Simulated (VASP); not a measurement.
Crystal: In7GaP8.

```
In P Ga
1.0
    11.65053    0.00000    0.00000
     0.00000    5.82527    0.00000
     0.00000    0.00000    5.82527
In P Ga
7 8 1
Direct
  0.00639 0.00917 0.00884
  0.49616 0.97345 0.98781
  0.24720 0.52042 0.99796
  0.75847 0.49963 0.01104
  0.25613 0.00146 0.49382
  0.74420 0.02187 0.50980
  0.00144 0.49219 0.51388
  0.12590 0.22168 0.25292
  0.61458 0.27175 0.24457
  0.37482 0.77246 0.24865
  0.86694 0.75522 0.25605
  0.36805 0.22833 0.74955
  0.86460 0.25064 0.74152
  0.12164 0.76270 0.74895
  0.63134 0.75948 0.74817
  0.49556 0.49998 0.50852
```

Base run:

| Property | Result |
| --- | --- |
| Program | VASP 6.6.1 |
| Functional | PBEsol |
| Potentials or basis | VASP PAW PBE potentials, release 64 (In_d, P, Ga_d) |
| Cutoff | 520 eV |
| k mesh | 2 × 2 × 2, shifted |
| Occupations | fermi-dirac, width 0.05 eV |
| Spin | no spin polarisation |

Its results: band gap on the k mesh 1.75 eV; pressure 1.4 GPa; largest force 2.550 eV/Å.

The run is repeated on the same cell with these changes: k mesh from 2 × 2 × 2, shifted to 2 × 2 × 1, through Γ. What comes out?

Band gap on the k mesh 0.47 eV; pressure 1.5 GPa; largest force 2.468 eV/Å.

Caveats: some runs use coarse meshes; the PAW data sets were made with another functional, which shifts forces and pressure a little; spin-orbit coupling is left out, which moves the levels of the heavy elements; a shifted mesh leaves out Γ, where band edges can lie (at least some runs); semilocal functionals underestimate gaps, and a narrow one can read as zero (at least some runs).

A k mesh can miss the band edges.

Timing: of two timed runs behind this (PBEsol single point; inputs of 16 atoms), the shorter took 3.3 min of wall time and the longer 3.6 min, on one MPI rank of Intel Xeon Platinum 8488C (Sapphire Rapids). Launch command: `mpirun -np 1 vasp_std > vasp.out`. The hosts were shared with other jobs.
